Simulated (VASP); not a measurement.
# In3GaAs4 (I-42m) in VASP: a series of runs, part 2 of 2

VASP 6.6.1. Earlier steps stand in the parts before.

## Step 4: Single point, PBE (27.18 Å³/atom)

This run uses another cell than the first one, of 27.18 Å³/atom.

INCAR

```
SYSTEM = In3GaAs4
PREC = Accurate ; ENCUT = 520
EDIFF = 1E-7 ; ISMEAR = -1
SIGMA = 0.02 ; LREAL = .FALSE.
LASPH = .TRUE. ; NELM = 100
ALGO = Normal ; ISIF = 2
LWAVE = .FALSE. ; LCHARG = .TRUE.
GGA = PE ; LELF = .TRUE.
LVHAR = .TRUE. ; NBANDS = 46
```

KPOINTS

```
Automatic mesh
0
G
  6 6 6
  0 0 0
```

POSCAR

```
In3GaAs4
1.0
   -3.0077372417      3.0077372417      6.0085861162
    3.0077372417     -3.0077372417      6.0085861162
    3.0077372417      3.0077372417     -6.0085861162
Ga As In
1 4 3
Direct
    0.0000000000      0.0000000000      0.0000000000
    0.3575207115      0.3575207115      0.4749475594
    0.1174268479      0.6424792885      0.0000000000
    0.8825731521      0.8825731521      0.5250524406
    0.6424792885      0.1174268479      0.0000000000
    0.7500000000      0.2500000000      0.5000000000
    0.5000000000      0.5000000000      0.0000000000
    0.2500000000      0.7500000000      0.5000000000
```

Run with:

```
$ cat potpaw_PBE.64/Ga_d/POTCAR potpaw_PBE.64/As/POTCAR potpaw_PBE.64/In_d/POTCAR > POTCAR
$ mpirun -np 1 vasp_std > vasp.out
```

It took 5.5 min on 1 thread of Intel Xeon 6975P-C (Granite Rapids), shared host; peak memory 0.59 GiB.

It converged, with:

- Free energy: -31.3332 eV
- Pressure: 1.8 GPa
- Largest force: 0.010 eV/Å
- Band gap on the k mesh: zero (filled and empty bands touch)

Forces in eV/Å, atoms in the order of the input:
```
Ga   0.000  0.000  0.000
As  -0.004 -0.004 -0.008
As   0.004 -0.004  0.008
As   0.004  0.004 -0.008
As  -0.004  0.004  0.008
In   0.000  0.000  0.000
In   0.000  0.000  0.000
In   0.000  0.000  0.000
```

Levels at points of the mesh, in eV from the Fermi level:
```tsv
k point	band 33	band 34	band 35	band 36	band 37	band 38	band 39	band 40
(0.00, 0.00, 0.00)	-2.26	-0.27	-0.04	-0.01	-0.01	1.57	1.92	3.79
(0.50, 0.00, 0.00)	-1.89	-1.84	-1.12	-1.03	2.57	2.90	2.97	3.27
(0.50, 0.50, 0.00)	-1.00	-0.94	-0.90	-0.81	0.76	0.98	2.28	2.78
(0.50, 0.50, 0.50)	-1.52	-1.52	-1.29	-1.29	1.60	1.60	1.88	1.99
```

Caveat: semilocal functionals underestimate gaps, and a narrow one can read as zero; spin-orbit coupling is left out, which moves the levels of the heavy elements.

## Step 5: Single point, r2SCAN (27.76 Å³/atom)

This run uses another cell than the first one, of 27.76 Å³/atom.

POSCAR

```
In3GaAs4
1.0
   -3.0294846007      3.0294846007      6.0497698007
    3.0294846007     -3.0294846007      6.0497698007
    3.0294846007      3.0294846007     -6.0497698007
Ga As In
1 4 3
Direct
    0.0000000000      0.0000000000      0.0000000000
    0.3570080130      0.3570080130      0.4741751742
    0.1171671612      0.6429919870      0.0000000000
    0.8828328388      0.8828328388      0.5258248258
    0.6429919870      0.1171671612      0.0000000000
    0.7500000000      0.2500000000      0.5000000000
    0.5000000000      0.5000000000      0.0000000000
    0.2500000000      0.7500000000      0.5000000000
```

INCAR.step1

```
SYSTEM = In3GaAs4
PREC = Accurate
ENCUT = 520
ISMEAR = -1
SIGMA = 0.02
LREAL = .FALSE.
LASPH = .TRUE.
NELM = 60
NBANDS = 46
GGA = PE
ALGO = Normal
EDIFF = 1E-4
LWAVE = .TRUE.
LCHARG = .FALSE.
```

INCAR.step2

```
SYSTEM = In3GaAs4
PREC = Accurate
ENCUT = 520
EDIFF = 1E-6
ISMEAR = -1
SIGMA = 0.02
LREAL = .FALSE.
LASPH = .TRUE.
NELM = 60
ALGO = Normal
ISIF = 2
LWAVE = .FALSE.
LCHARG = .FALSE.
METAGGA = R2SCAN
LMIXTAU = .TRUE.
NBANDS = 46
ISTART = 1
```

KPOINTS

```
regular mesh
0
G
  6 6 6
  0 0 0
```

Potentials or basis: VASP PAW PBE potentials, release 64 (Ga_d, As, In_d).

Run with:

```
$ cat potpaw_PBE.64/Ga_d/POTCAR potpaw_PBE.64/As/POTCAR potpaw_PBE.64/In_d/POTCAR > POTCAR
$ cp INCAR.step1 INCAR
$ mpirun -np 1 vasp_std > vasp.out
$ cp INCAR.step2 INCAR
$ mpirun -np 1 vasp_std > vasp.out
```

OUTCAR:

```text
SYSTEM = In3GaAs4
   PREC = Accurate
   ENCUT = 520
   EDIFF = 1E-6
   ISMEAR = -1
   LREAL = .FALSE.
   LASPH = .TRUE.
   NELM = 60
   ISIF = 2
   METAGGA = R2SCAN
   ISTART = 1

 ion  position               nearest neighbor table
   1  0.000  0.000  0.000-   4 2.50   3 2.50   2 2.50   5 2.50
   2  0.357  0.357  0.474-   1 2.50   6 2.66   8 2.66   7 2.68
   3  0.117  0.643  0.000-   1 2.50   8 2.66   6 2.66   7 2.68
   4  0.883  0.883  0.526-   1 2.50   6 2.66   8 2.66   7 2.68
   5  0.643  0.117  0.000-   1 2.50   6 2.66   8 2.66   7 2.68
   6  0.750  0.250  0.500-   4 2.66   3 2.66   2 2.66   5 2.66
   7  0.500  0.500  0.000-   4 2.68   3 2.68   5 2.68   2 2.68
   8  0.250  0.750  0.500-   4 2.66   2 2.66   5 2.66   3 2.66
[... 1388 lines left out ...]
  in kB      -16.6365354    -16.6365354    -16.5946385      0.0000000      0.0000000      0.0000000
  external PRESSURE =     -16.6225698 kB  Pullay stress =       0.0000000 kB

 VOLUME and BASIS-vectors are now :
 -----------------------------------------------------------------------------
  energy-cutoff  :      520.00
  volume of cell :      222.09
      direct lattice vectors                 reciprocal lattice vectors
    -3.029484601  3.029484601  6.049769801     0.000000000  0.165044576  0.082647773
     3.029484601 -3.029484601  6.049769801     0.165044576  0.000000000  0.082647773
     3.029484601  3.029484601 -6.049769801     0.165044576  0.165044576  0.000000000

 POSITION                                       TOTAL-FORCE (eV/Angst)
 -----------------------------------------------------------------------------------
      0.00000      0.00000      0.00000         0.000000      0.000000      0.000000
      1.43651      1.43651      1.45098         0.009325      0.009325      0.011232
      1.59298     -1.59298      4.59879        -0.009325      0.009325     -0.011232
      1.59298      1.59298      7.50075        -0.009325     -0.009325      0.011232
     -1.59298      1.59298      4.59879         0.009325     -0.009325     -0.011232
      0.00000      3.02948      3.02488         0.000000      0.000000      0.000000
      0.00000      0.00000      6.04977         0.000000      0.000000      0.000000
      3.02948      0.00000      3.02488         0.000000      0.000000      0.000000
 -----------------------------------------------------------------------------------
    total drift:                               -0.000035     -0.000035      0.000049

  FREE ENERGIE OF THE ION-ELECTRON SYSTEM (eV)
  ---------------------------------------------------
  free  energy   TOTEN  =      -141.1342965167 eV

  energy  without entropy=     -141.1339755072  energy(sigma->0) =     -141.13413601
```

OUTCAR.step1:

```text
SYSTEM = In3GaAs4
   PREC = Accurate
   ENCUT = 520
   ISMEAR = -1
   LREAL = .FALSE.
   LASPH = .TRUE.
[... 1420 lines left out ...]
      0.00000      3.02948      3.02488        -0.000000      0.000000     -0.000000
      0.00000      0.00000      6.04977        -0.000000      0.000000      0.000000
      3.02948      0.00000      3.02488        -0.000000      0.000000      0.000000
 -----------------------------------------------------------------------------------
    total drift:                                0.000001      0.000001     -0.000001

  FREE ENERGIE OF THE ION-ELECTRON SYSTEM (eV)
  ---------------------------------------------------
  free  energy   TOTEN  =       -31.3670823309 eV

  energy  without entropy=      -31.3667276217  energy(sigma->0) =      -31.36690498
```

OSZICAR.step1:

```text
N       E                     dE             d eps       ncg     rms          rms(c)
DAV:   1     0.678877502293E+03    0.67888E+03   -0.32224E+04  2842   0.183E+03
DAV:   2     0.726023749463E+02   -0.60628E+03   -0.58885E+03  2790   0.489E+02
DAV:   3    -0.261026885792E+02   -0.98705E+02   -0.96117E+02  3268   0.193E+02
DAV:   4    -0.320798896350E+02   -0.59772E+01   -0.59450E+01  3340   0.465E+01
DAV:   5    -0.322981999875E+02   -0.21831E+00   -0.21819E+00  3786   0.946E+00    0.856E+00
DAV:   6    -0.314252116320E+02    0.87299E+00   -0.16473E+00  3838   0.129E+01    0.444E+00
DAV:   7    -0.313638205733E+02    0.61391E-01   -0.81569E-01  4046   0.416E+00    0.127E+00
DAV:   8    -0.313651248117E+02   -0.13042E-02   -0.10385E-01  3658   0.296E+00    0.633E-01
DAV:   9    -0.313662402653E+02   -0.11155E-02   -0.15216E-02  3604   0.150E+00    0.290E-01
DAV:  10    -0.313669037317E+02   -0.66347E-03   -0.35641E-03  3758   0.510E-01    0.144E-01
DAV:  11    -0.313670877275E+02   -0.18400E-03   -0.60579E-04  2852   0.138E-01    0.870E-02
DAV:  12    -0.313670823309E+02    0.53966E-05   -0.77066E-05  1988   0.832E-02
   1 F= -.31367082E+02 E0= -.31366905E+02  d E =-.354709E-03
```

Run time: 38 min. Hardware: 1 thread of Intel Xeon 8259CL, shared host; peak memory 0.66 GiB.

What came out:

| Item | Value |
| --- | --- |
| Free energy | -141.1343 eV |
| Pressure | -1.7 GPa |
| Largest force | 0.017 eV/Å |
| Band gap on the k mesh | 0.05 eV |

Forces on the atoms (eV/Å):
```
Ga   0.000  0.000  0.000
As   0.009  0.009  0.011
As  -0.009  0.009 -0.011
As  -0.009 -0.009  0.011
As   0.009 -0.009 -0.011
In   0.000  0.000  0.000
In   0.000  0.000  0.000
In   0.000  0.000  0.000
```

Levels at points of the mesh, in eV from the valence-band top:
```
           k point  band 34  band 35  band 36  band 37  band 38  band 39
(0.00, 0.00, 0.00)    -0.03     0.00     0.00     0.05     1.88     2.21
(0.50, 0.00, 0.00)    -1.81    -1.11    -1.01     2.84     3.18     3.27
(0.50, 0.50, 0.00)    -0.93    -0.89    -0.79     1.05     1.29     2.57
(0.50, 0.50, 0.50)    -1.52    -1.27    -1.27     1.92     1.92     2.17
```

Caveat: semilocal functionals underestimate gaps, and a narrow one can read as zero; the PAW data sets were made with another functional, which shifts forces and pressure a little; spin-orbit coupling is left out, which moves the levels of the heavy elements.

## Step 6: The runs side by side

```tsv
level	cell	gap on the mesh (eV)	pressure (GPa)	largest force (eV/Å)
PBE	a = 7.285 Å, angles 131.8, 131.8, 70.6°, 8 atoms, atomic positions A	none	3.8	0.03
PBE	a = 7.340 Å, angles 131.8, 131.8, 70.6°, 8 atoms, atomic positions B	none	2.3	0.02
PBE	a = 7.362 Å, angles 131.8, 131.8, 70.6°, 8 atoms, atomic positions A	none	1.8	0.01
r2SCAN	a = 7.413 Å, angles 131.8, 131.8, 70.6°, 8 atoms, atomic positions B	0.05	-1.7	0.02
```

Alike in all rows: task single point; potentials or basis VASP PAW PBE potentials, release 64 (Ga_d, As, In_d); no spin polarisation; k mesh 6 × 6 × 6; cutoff (eV) 520; smearing fermi-dirac 0.02 eV.

Caveats: semilocal functionals underestimate gaps, and a narrow one can read as zero; spin-orbit coupling is left out, which moves the levels of the heavy elements; the cell stands under pressure (at least some runs); the PAW data sets were made with another functional, which shifts forces and pressure a little (at least some runs).

Absolute energies hang on the potentials; compare differences alone.
